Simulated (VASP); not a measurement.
# B2Pb (I4_1/amd) in VASP: relaxation of the atoms with PBE

Aim: the relaxation of the atoms of B2Pb with PBE.

All numbers are computed with VASP 6.6.1; they aren't measurements. Logs are shortened: lines on timing, memory, paths and dates and some standing lists are left out, and cuts for length are marked.

## 1. The cell of the first run

The structure is tetragonal, space group I4_1/amd (No. 141). The conventional cell has a = 3.899 Å, b = 3.899 Å, c = 12.186 Å, α = 90.00°, β = 90.00°, γ = 90.00°. Pb (site symmetry -4m2) has 12 B at 2.81 to 2.94 Å and 4 Pb at 3.62 Å within 3.7 Å. Within 2.7 Å of B (site symmetry 2mm) lie 3 B at 2.05 to 2.19 Å.

## 2. Relaxation of the atoms, PBE

Contents of INCAR:

```
SYSTEM = B2Pb
ALGO     = Normal         ! electronic algorithm
EDIFF    = 1E-7           ! SCF threshold, eV
EDIFFG   = -0.01          ! ionic threshold
ENCUT    = 450            ! plane-wave cutoff, eV
GGA      = PE             ! functional
GGA_COMPAT= .FALSE.      
IBRION   = 2              ! ionic algorithm
ISIF     = 2              ! what is computed and relaxed
ISMEAR   = -1             ! smearing method
LASPH    = .TRUE.         ! aspherical terms in the spheres
LCHARG   = .FALSE.        ! write CHGCAR
LREAL    = .FALSE.        ! projectors in reciprocal space
LWAVE    = .FALSE.        ! write WAVECAR
NELM     = 120            ! most SCF steps
NELMIN   = 4            
NSW      = 60             ! ionic steps
PREC     = Accurate       ! precision mode
SIGMA    = 0.1            ! smearing width, eV
```

Contents of KPOINTS:

```
k-points
0
G
  7 7 7
  0 0 0
```

Contents of POSCAR:

```
B2Pb
1.0
    0.0000000000      3.8990690000      0.0000000000
    3.8990690000      0.0000000000      0.0000000000
    1.9495340000      1.9495340000     -6.0929000000
Pb B
2 4
Direct
    0.8750000000      0.1250000000      0.7500000000
    0.1250000000      0.8750000000      0.2500000000
    0.5410300000      0.2910300000      0.4179400000
    0.2910300000      0.5410300000      0.9179400000
    0.4589700000      0.7089700000      0.5820600000
    0.7089700000      0.4589700000      0.0820600000
```

Potentials or basis: VASP PAW PBE potentials, release 64 (Pb_d, B).

Launch:

```bash
$ cat potpaw_PBE.64/Pb_d/POTCAR potpaw_PBE.64/B/POTCAR > POTCAR
$ mpirun -np 1 vasp_std > vasp.out
```

OUTCAR:

```text
SYSTEM = B2Pb
   EDIFF = 1E-7
   EDIFFG = -0.01
   ENCUT = 450
   GGA = PE
   IBRION = 2
   ISIF = 2
   ISMEAR = -1
   LASPH = .TRUE.
   LREAL = .FALSE.
   NELM = 120
   NELMIN = 4
   NSW = 60
   PREC = Accurate

 ion  position               nearest neighbor table
   1  0.875  0.125  0.750-   3 2.81   6 2.81   3 2.81   6 2.81   4 2.94   5 2.94   5 2.94   4 2.94
                             5 2.94   4 2.94   5 2.94   4 2.94   2 3.62   2 3.62   2 3.62   2 3.62
   2  0.125  0.875  0.250-   4 2.81   5 2.81   4 2.81   5 2.81   6 2.94   3 2.94   6 2.94   3 2.94
                             3 2.94   6 2.94   6 2.94   3 2.94   1 3.62   1 3.62   1 3.62   1 3.62
   3  0.541  0.291  0.418-   6 2.05   1 2.81   1 2.81   2 2.94   2 2.94   2 2.94   2 2.94
   4  0.291  0.541  0.918-   5 2.05   2 2.81   2 2.81   1 2.94   1 2.94   1 2.94   1 2.94
   5  0.459  0.709  0.582-   4 2.05   2 2.81   2 2.81   1 2.94   1 2.94   1 2.94   1 2.94
   6  0.709  0.459  0.082-   3 2.05   1 2.81   1 2.81   2 2.94   2 2.94   2 2.94   2 2.94

  LATTYP: Found a body centered tetragonal cell.
 ALAT       =     3.8990690000
 C/A-ratio  =     3.1253101702

  Lattice vectors:

 A1 = (  -1.9495340000,   1.9495350000,   6.0929000000)
 A2 = (   1.9495350000,  -1.9495340000,   6.0929000000)
 A3 = (   1.9495340000,   1.9495340000,  -6.0929000000)

Analysis of symmetry for initial positions (statically):
=====================================================================
 Subroutine PRICEL returns:
 Original cell was already a primitive cell.

 Routine SETGRP: Setting up the symmetry group for a
 body centered tetragonal supercell.

 Subroutine GETGRP returns: Found 16 space group operations
 (whereof  4 operations were pure point group operations)
 out of a pool of 16 trial point group operations.

The static configuration has the point symmetry C_2h.
 The point group associated with its full space group is D_4h.

Analysis of symmetry for dynamics (positions and initial velocities):
=====================================================================
 Subroutine PRICEL returns:
 Original cell was already a primitive cell.

 Routine SETGRP: Setting up the symmetry group for a
 body centered tetragonal supercell.

 Subroutine GETGRP returns: Found 16 space group operations
 (whereof  4 operations were pure point group operations)
 out of a pool of 16 trial point group operations.

The dynamic configuration has the point symmetry C_2h.
 The point group associated with its full space group is D_4h.

 Subroutine INISYM returns: Found 16 space group operations
 (whereof  4 operations are pure point group operations),
 and found     1 'primitive' translations

----------------------------------------------------------------------------------------

                                     Primitive cell

  volume of cell :      92.6288

  direct lattice vectors                    reciprocal lattice vectors
     0.000000000  3.899069000  0.000000000     0.000000000  0.256471481  0.082062708
     3.899069000  0.000000000  0.000000000     0.256471481  0.000000000  0.082062708
     1.949534000  1.949534000 -6.092900000     0.000000000  0.000000000 -0.164125457

  length of vectors
     3.899069000  3.899069000  6.687659983     0.269280353  0.269280353  0.164125457

  position of ions in fractional coordinates (direct lattice)
     0.875000000  0.125000000  0.750000000
     0.125000000  0.875000000  0.250000000
     0.541030000  0.291030000  0.417940000
     0.291030000  0.541030000  0.917940000
     0.458970000  0.708970000  0.582060000
     0.708970000  0.458970000  0.082060000

  ion indices of the primitive-cell ions
   primitive index   ion index
                 1           1
                 2           2
                 3           3
                 4           4
                 5           5
                 6           6

----------------------------------------------------------------------------------------

 KPOINTS: k-points

Automatic generation of k-mesh.
 Grid dimensions read from file:
 generate k-points for:    7    7    7

 Generating k-lattice:

  Cartesian coordinates                     Fractional coordinates (reciprocal lattice)
     0.000000000  0.036638783  0.011723244     0.142857143  0.000000000  0.000000000
     0.036638783  0.000000000  0.011723244     0.000000000  0.142857143  0.000000000
     0.000000000  0.000000000 -0.023446494     0.000000000  0.000000000  0.142857143

  Length of vectors
     0.038468622  0.038468622  0.023446494

  Shift w.r.t. Gamma in fractional coordinates (k-lattice)
     0.000000000  0.000000000  0.000000000

 Subroutine IBZKPT returns following result:
 ===========================================

 Found     40 irreducible k-points:

 Following reciprocal coordinates:
            Coordinates               Weight
  0.000000  0.000000  0.000000      1.000000
  0.142857  0.000000 -0.000000      8.000000
  0.285714  0.000000  0.000000      8.000000
  0.428571  0.000000  0.000000      8.000000
  0.142857  0.142857 -0.000000      8.000000
  0.285714  0.142857 -0.000000     16.000000
[... 16 lines left out ...]
  0.285714  0.285714  0.142857      8.000000
  0.428571  0.285714  0.142857     16.000000
 [... further k-points ...]
   k-points           NKPTS =     40   k-points in BZ     NKDIM =     40   number of bands    NBANDS=     24
   number of dos      NEDOS =    301   number of ions     NIONS =      6
   total plane-waves  NPLWV =  37632
   dimension x,y,z NGX =    28 NGY =   28 NGZ =   48
   dimension x,y,z NGXF=    56 NGYF=   56 NGZF=   96
   ions per type =               2   4
   NGX,Y,Z   is equivalent  to a cutoff of  11.94, 11.94, 11.93 a.u.
   NGXF,Y,Z  is equivalent  to a cutoff of  23.88, 23.88, 23.86 a.u.
 SYSTEM =  B2Pb
   PREC   = accura    normal or accurate (medium, high low for compatibility)
   ISTART =      0    job   : 0-new  1-cont  2-samecut
   ICHARG =      2    charge: 1-file 2-atom 10-const
   ISPIN  =      1    spin polarized calculation?
   LNONCOLLINEAR =      F non collinear calculations
   LSORBIT =      F    spin-orbit coupling
   LASPH  =      T    aspherical Exc in radial PAW
   ENCUT  =  450.0 eV  33.07 Ry    5.75 a.u.   6.74  6.74 11.57*2*pi/ulx,y,z
   NELM   =    120;   NELMIN=  4; NELMDL= -5     # of ELM steps
   EDIFF  = 0.1E-06   stopping-criterion for ELM
   LREAL  =      F    real-space projection
   EDIFFG = -.1E-01   stopping-criterion for IOM
   NSW    =     60    number of steps for IOM
   IBRION =      2    ionic relax: 0-MD 1-quasi-New 2-CG
   NFREE  =      1    steps in history (QN), initial steepest desc. (CG)
   ISIF   =      2    stress and relaxation
   ISYM   =      2    0-nonsym 1-usesym 2-fastsym
   POTIM  = 0.5000    time-step for ionic-motion
   TEBEG  =    0.0;   TEEND  =   0.0 temperature during run
   PSTRESS=    0.0 pullay stress
   NELECT =      40.0000    total number of electrons
   NUPDOWN=      -1.0000    fix difference up-down
   EMIN   =  10.00;   EMAX   =-10.00  energy-range for DOS
   EFERMI =   0.00;   METHOD = LEGACY
   ISMEAR =    -1;   SIGMA  =   0.10  broadening in eV -4-tet -1-fermi 0-gaus
   EFERMI_NEDOS =   21; number of points for ismear=-14 and -15
   IALGO  =     38    algorithm
   IMIX   =      4    mixing-type and parameters
     AMIX     =   0.40;   BMIX     =  1.00
     AMIX_MAG =   1.60;   BMIX_MAG =  1.00
  volume/ion in A,a.u.               =      15.44       104.18
  Fermi-wavevector in a.u.,A,eV,Ry     =   1.237408  2.338362 20.832944  1.531178
  Thomas-Fermi vector in A             =   2.371976
   LORBIT       =      0    0 simple, 1 ext, 2 COOP (PROOUT), +10 PAW based schemes
   GGA     = PE    functional components
   LHFCALC =     F    Hartree Fock is set to
   AEXX    =    0.0000 exact exchange contribution
   IVDW    =     0    specifies the selected vdW correction
   LEPSILON=     F    determine dielectric tensor
   LRPA    =     F    only Hartree local field effects (RPA)
 conjugate gradient relaxation of ions
 non-spin polarized calculation
  energy-cutoff  :      450.00
  volume of cell :       92.63
 maximum number of plane-waves:      2033
   NGX = 13   NGY = 13   NGZ = 23

--------------------------------------- Ionic step        1  -------------------------------------------

 number of electron      40.0000009 magnetization

 Free energy of the ion-electron system (eV)
  ---------------------------------------------------
  ext. energy  EPLUGINS =         0.00000000
  ---------------------------------------------------
  free energy    TOTEN  =       -26.51238936 eV

  energy without entropy =      -26.43205243  energy(sigma->0) =      -26.47222089

------------------------ aborting loop because EDIFF is reached ----------------------------------------

  FORCE on cell =-STRESS in cart. coord.  units (eV):
  Direction    XX          YY          ZZ          XY          YZ          ZX
  --------------------------------------------------------------------------------------
  -------------------------------------------------------------------------------------
  Total       -5.4126906     -5.4126906     -8.0350379     -0.0000000     -0.0000007     -0.0000007
  in kB      -93.6219947    -93.6219947   -138.9800993     -0.0000000     -0.0000114     -0.0000114
  external PRESSURE =    -108.7413629 kB  Pullay stress =       0.0000000 kB
[... 225 lines left out ...]
  energy  without entropy=      -26.7159796524  energy(sigma->0) =      -26.75120249

--------------------------------------- Ionic step        7  -------------------------------------------

 number of electron      40.0000010 magnetization

 Free energy of the ion-electron system (eV)
  ---------------------------------------------------
  ext. energy  EPLUGINS =         0.00000000
  ---------------------------------------------------
  free energy    TOTEN  =       -26.78644365 eV

  energy without entropy =      -26.71599141  energy(sigma->0) =      -26.75121753

 E-fermi :   6.7449     XC(G=0): -10.8110

 val. band max:        6.7413784233   @ k =  -0.1429   0.4286   0.1429
 cond. band min:       6.7905051893   @ k =  -0.1429   0.1429   0.0000
 fundamental gap:      0.0491267660
 Fermi energy:         6.7448791275

 k-point     1 :       0.0000    0.0000    0.0000
  band No.  band energies     occupation
      1     -10.1210      2.00000
      2     -10.1140      2.00000
      3     -10.0934      2.00000
      4     -10.0883      2.00000
      5     -10.0550      2.00000
      6     -10.0550      2.00000
[... 637 lines left out ...]
     23       9.9909      0.00000
     24      10.1404      0.00000

 [... further k-points ...]

------------------------ aborting loop because EDIFF is reached ----------------------------------------

  FORCE on cell =-STRESS in cart. coord.  units (eV):
  Direction    XX          YY          ZZ          XY          YZ          ZX
  --------------------------------------------------------------------------------------
  -------------------------------------------------------------------------------------
  Total       -3.7487005     -3.7487005     -7.2982485     -0.0000000     -0.0000006     -0.0000006
  in kB      -64.8403626    -64.8403626   -126.2360327     -0.0000000     -0.0000104     -0.0000104
  external PRESSURE =     -85.3055860 kB  Pullay stress =       0.0000000 kB
[... 21 lines left out ...]
  FREE ENERGIE OF THE ION-ELECTRON SYSTEM (eV)
  ---------------------------------------------------
  free  energy   TOTEN  =       -26.7864436466 eV

  energy  without entropy=      -26.7159914122  energy(sigma->0) =      -26.75121753

 reached required accuracy - stopping structural energy minimisation
```

Run time: 2.9 min. Hardware: 1 thread of AMD EPYC 9R45 (Zen 5), shared host; peak memory 0.19 GiB.

Results:

```
Free energy               : -26.7864 eV
Energy gained by relaxing : 45.7 meV/atom
Ionic steps               : 7
Pressure after relaxing   : -8.5 GPa
Band gap on the k mesh    : zero (bands 20 and 21 overlap by 2.26 eV)
```

Step by step:
```
step  energy change (eV)  largest force (eV/Å)  pressure (GPa)
   1              0.0000                0.8253          -10.87
   2             -0.1231                0.7089          -10.52
   3             -0.2583                0.3444           -7.61
   4             -0.2697                0.1568           -8.96
   5             -0.2740                0.0212           -8.59
   6             -0.2740                0.0111           -8.51
   7             -0.2741                0.0010           -8.53
```

Final structure:
```cif
data_structure
_symmetry_space_group_name_H-M 'P 1'
_symmetry_Int_Tables_number 1
_cell_length_a 3.8991
_cell_length_b 3.8991
_cell_length_c 6.6877
_cell_angle_alpha 73.051
_cell_angle_beta 73.051
_cell_angle_gamma 90.000
_cell_volume 92.63
loop_
_atom_site_label
_atom_site_type_symbol
_atom_site_fract_x
_atom_site_fract_y
_atom_site_fract_z
_atom_site_occupancy
Pb1 Pb 0.87500 0.12500 0.75000 1
Pb2 Pb 0.12500 0.87500 0.25000 1
B1 B 0.55172 0.30172 0.39657 1
B2 B 0.30172 0.55172 0.89657 1
B3 B 0.44828 0.69828 0.60343 1
B4 B 0.69828 0.44828 0.10343 1
```

Levels at points of the mesh, in eV from the Fermi level:
```
           k point  band 16  band 17  band 18  band 19  band 20  band 21  band 22  band 23  band 24
(0.00, 0.00, 0.00)    -2.56    -2.56    -2.16    -2.16    -0.91     0.43     1.46     3.29     3.61
```

Caveat: spin-orbit coupling is left out, which moves the levels of the heavy elements.

The gap in the log of VASP goes by the Fermi energy; the results here count the filled bands.